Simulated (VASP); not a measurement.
Here is a VASP 6.6.1 calculation.

The input INCAR:

```
SYSTEM = Al4Co
PREC     = Accurate       ! precision mode
ENCUT    = 520            ! plane-wave cutoff, eV
EDIFF    = 1E-6           ! SCF threshold, eV
ISMEAR   = 0              ! smearing method
SIGMA    = 0.1            ! smearing width, eV
LREAL    = .FALSE.        ! projectors in reciprocal space
LASPH    = .TRUE.         ! aspherical terms in the spheres
NELM     = 80             ! most SCF steps
ALGO     = Fast           ! electronic algorithm
ISIF     = 2              ! what is computed and relaxed
LWAVE    = .FALSE.        ! write WAVECAR
LCHARG   = .FALSE.        ! write CHGCAR
GGA      = PE             ! functional
NBANDS   = 18             ! bands
```

Contents of KPOINTS:

```
regular mesh
0
G
  4 4 4
  0 0 0
```

Contents of POSCAR:

```
Al4Co
1.0
    2.8765233802     -3.4071733343      0.0000000000
    2.8765233802      3.4071733343      0.0000000000
   -1.0633136203      0.0000000000      4.3462194633
Al Co
4 1
Direct
    0.0400378963      0.4605947743      0.0301310752
    0.4605947743      0.0400378963      0.0301310752
    0.0292588612      0.0292588612      0.4562323030
    0.5500965262      0.5500965262      0.5643124806
    0.9188018277      0.9188018277      0.9192091012
```

Potentials or basis: VASP PAW PBE potentials, release 64 (Al, Co).

Run with:

```sh
$ cat potpaw_PBE.64/Al/POTCAR potpaw_PBE.64/Co/POTCAR > POTCAR
$ mpirun -np 1 vasp_std > vasp.out
```

Problem. Estimate the pressure.

Solution. 0.1 GPa.

Problem. What does it give for the band gap on the k mesh?

Solution. Zero (an odd number of electrons rules out a gap without spin polarisation).

Forces in eV/Å, atoms in the order of the input:
```
Al  -0.006  0.030 -0.032
Al  -0.006 -0.030 -0.032
Al  -0.060  0.000  0.036
Al   0.021  0.000  0.031
Co   0.050  0.000 -0.003
```

Caveat: the k points lie up to 0.36 Å⁻¹ apart, too coarse for converged energies and pressures of a metal; the run has no spin polarisation. Spin polarisation is off, so any magnetic state and its effect on volume and gap are missing.

Time and hardware: the PBE single point behind this (5 atoms in its input) took 18 s (wall time) on one MPI rank of Intel Xeon 6975P-C (Granite Rapids). The host was shared with other jobs, which can slow a run.
